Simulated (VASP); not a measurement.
# SnTe in VASP: settings compared, part 2 of 2

VASP 6.6.1. The steps go on from the part before.

## (3) Single point, PBE (epitaxial xy strain -3.0%)

File INCAR:

```
SYSTEM = SnTe
PREC = Accurate
ENCUT = 500
EDIFF = 1E-6
ISMEAR = -1
SIGMA = 0.02
LREAL = .False.
LASPH = .True.
NELM = 120
ALGO = Normal
ISIF = 2
LWAVE = .False.
LCHARG = .False.
GGA = PE
NBANDS = 17
GGA_COMPAT = .False.
```

File KPOINTS:

```
regular mesh
0
Gamma
  8 8 8
  0 0 0
```

File POSCAR:

```
SnTe
1.0
    0.0000000000      3.0936504342      3.2016676258
    3.0936504342      0.0000000000      3.2016676258
    3.0936504342      3.0936504342      0.0000000000
Sn Te
1 1
Direct
    0.0000000000      0.0000000000      0.0000000000
    0.5000000000      0.5000000000      0.5000000000
```

Potentials or basis: VASP PAW PBE potentials, release 64 (Sn_d, Te).

Launch:

```bash
> cat potpaw_PBE.64/Sn_d/POTCAR potpaw_PBE.64/Te/POTCAR > POTCAR
> mpirun -np 1 vasp_std > vasp.out
```

Run time: 30 s. Hardware: 1 thread of Intel Xeon (Emerald Rapids), shared host; peak memory 0.21 GiB.

The run converged. Its results:

* Free energy: -7.4980 eV
* Pressure: 3.5 GPa
* Band gap on the k mesh: 0.24 eV

Stress tensor (GPa, compression positive):
```
5.03 0.00 0.00
0.00 5.03 0.00
0.00 0.00 0.43
```

Levels at points of the mesh, in eV from the valence-band top:
| k point | band 7 | band 8 | band 9 | band 10 | band 11 | band 12 | band 13 | band 14 |
| --- | --- | --- | --- | --- | --- | --- | --- | --- |
| (0.00, 0.00, 0.00) | -4.53 | -2.27 | -2.27 | -1.90 | 2.91 | 3.74 | 3.74 | 4.61 |
| (0.50, 0.00, 0.00) | -8.40 | -1.86 | -1.75 | 0.00 | 0.24 | 0.39 | 0.47 | 7.89 |
| (0.50, 0.50, 0.00) | -6.26 | -5.62 | -3.73 | -3.73 | 2.21 | 5.19 | 5.19 | 6.25 |
| (0.50, 0.00, 0.50) | -6.50 | -5.70 | -4.02 | -3.62 | 2.12 | 4.59 | 5.51 | 6.80 |

Caveat: the cell differs from its parent crystal (epitaxial xy strain -3.0%); the cell stands under pressure; semilocal functionals underestimate gaps, and a narrow one can read as zero; spin-orbit coupling is left out, which moves the levels of the heavy elements.

## (4) Single point, PBE (strain along [111] -3.0%)

File INCAR:

```
SYSTEM = SnTe
PREC = Accurate
ENCUT = 500
EDIFF = 1E-6
ISMEAR = -1
SIGMA = 0.02
LREAL = .FALSE.
LASPH = .TRUE.
NELM = 120
ALGO = Normal
ISIF = 2
LWAVE = .FALSE.
LCHARG = .FALSE.
GGA = PE
NBANDS = 17
GGA_COMPAT = .FALSE.
```

File KPOINTS:

```
Automatic mesh
0
G
  8 8 8
  0 0 0
```

File POSCAR:

```
SnTe
1.0
   -0.0637866069      3.1255437377      3.1255437377
    3.1255437377     -0.0637866069      3.1255437377
    3.1255437377      3.1255437377     -0.0637866069
Sn Te
1 1
Direct
    0.0000000000      0.0000000000      0.0000000000
    0.5000000000      0.5000000000      0.5000000000
```

Potentials or basis: VASP PAW PBE potentials, release 64 (Sn_d, Te).

Launch:

```bash
> cat potpaw_PBE.64/Sn_d/POTCAR potpaw_PBE.64/Te/POTCAR > POTCAR
> mpirun -np 1 vasp_std > vasp.out
```

OUTCAR:

```text
SYSTEM = SnTe
   PREC = Accurate
   ENCUT = 500
   EDIFF = 1E-6
   ISMEAR = -1
   LREAL = .FALSE.
   LASPH = .TRUE.
   NELM = 120
   ISIF = 2
   GGA = PE

 ion  position               nearest neighbor table
   1  0.000  0.000  0.000-   2 3.16   2 3.16   2 3.16   2 3.16   2 3.16   2 3.16
   2  0.500  0.500  0.500-   1 3.16   1 3.16   1 3.16   1 3.16   1 3.16   1 3.16

  LATTYP: Found a trigonal (rhomboedric) cell.
 ALAT       =     4.4206465640
 COS(alpha) =     0.4794919842

[... 667 lines left out ...]

------------------------ aborting loop because EDIFF is reached ----------------------------------------

  FORCE on cell =-STRESS in cart. coord.  units (eV):
  Direction    XX          YY          ZZ          XY          YZ          ZX
  --------------------------------------------------------------------------------------
  -------------------------------------------------------------------------------------
  Total        0.7586379      0.7586379      0.7586379      0.1067382      0.1067382      0.1067382
  in kB       19.3127839     19.3127839     19.3127839      2.7172551      2.7172551      2.7172551
  external PRESSURE =      19.3127839 kB  Pullay stress =       0.0000000 kB

 VOLUME and BASIS-vectors are now :
 -----------------------------------------------------------------------------
  energy-cutoff  :      500.00
  volume of cell :       62.94
      direct lattice vectors                 reciprocal lattice vectors
    -0.063786607  3.125543738  3.125543738    -0.155156509  0.158388936  0.158388936
     3.125543738 -0.063786607  3.125543738     0.158388936 -0.155156509  0.158388936
     3.125543738  3.125543738 -0.063786607     0.158388936  0.158388936 -0.155156509

 POSITION                                       TOTAL-FORCE (eV/Angst)
 -----------------------------------------------------------------------------------
      0.00000      0.00000      0.00000        -0.000000      0.000000     -0.000000
      3.09365      3.09365      3.09365         0.000000     -0.000000      0.000000
 -----------------------------------------------------------------------------------
    total drift:                                0.000000     -0.000000     -0.000000

  FREE ENERGIE OF THE ION-ELECTRON SYSTEM (eV)
  ---------------------------------------------------
  free  energy   TOTEN  =        -7.5430476937 eV

  energy  without entropy=       -7.5428875464  energy(sigma->0) =       -7.54296762
```

stdout:

```text
POSCAR found type information on POSCAR SnTe
 POSCAR found :  2 types and       2 ions
 scaLAPACK will be used
 LDA part: xc-table for (Slater+PW92), standard interpolation
 POSCAR, INCAR and KPOINTS ok, starting setup
 FFT: planning ... GRIDC
 FFT: planning ... GRID_SOFT
 FFT: planning ... GRID
 WAVECAR not read
 entering main loop
```

Wall time 27 s (1 thread of Intel Xeon 8481C, shared host); peak memory 0.22 GiB.

Results:

```
Free energy            : -7.5430 eV
Pressure               : 1.9 GPa
Band gap on the k mesh : zero (bands 10 and 11 overlap by 0.12 eV)
```

Stress tensor (GPa, compression positive):
```
1.93 0.27 0.27
0.27 1.93 0.27
0.27 0.27 1.93
```

Caveat: the cell differs from its parent crystal (strain along [111] -3.0%); semilocal functionals underestimate gaps, and a narrow one can read as zero; spin-orbit coupling is left out, which moves the levels of the heavy elements.

## (5) Summary

| level | cell | k mesh | cutoff (eV) | grid for exact exchange (PRECFOCK) | share of exact exchange | screening parameter | gap on the mesh (eV) | pressure (GPa) |
| --- | --- | --- | --- | --- | --- | --- | --- | --- |
| HSE06 | a = 4.502 Å, angles 60.5°, 2 atoms | 6 × 6 × 6 | 520 | Normal | 0.25 | 0.2079 1/Å | 0.14 | -0.7 |
| PBE | a = 4.452, b = 4.452, c = 4.375 Å, angles 60.6, 60.6, 58.9°, 2 atoms | 8 × 8 × 8 | 500 | - | - | - | 0.24 | 3.5 |
| PBE | a = 4.421 Å, angles 61.3°, 2 atoms | 8 × 8 × 8 | 500 | - | - | - | none | 1.9 |

Alike in all rows: task single point; potentials or basis VASP PAW PBE potentials, release 64 (Sn_d, Te); no spin polarisation; smearing fermi-dirac 0.02 eV.

Caveats: spin-orbit coupling is left out, which moves the levels of the heavy elements; semilocal functionals underestimate gaps, and a narrow one can read as zero (at least some runs); the PAW data sets were made with another functional, which shifts forces and pressure a little (at least some runs); the cell stands under pressure (at least some runs).

Total energies depend on the potentials used, so only differences within one code and one set of settings carry meaning.
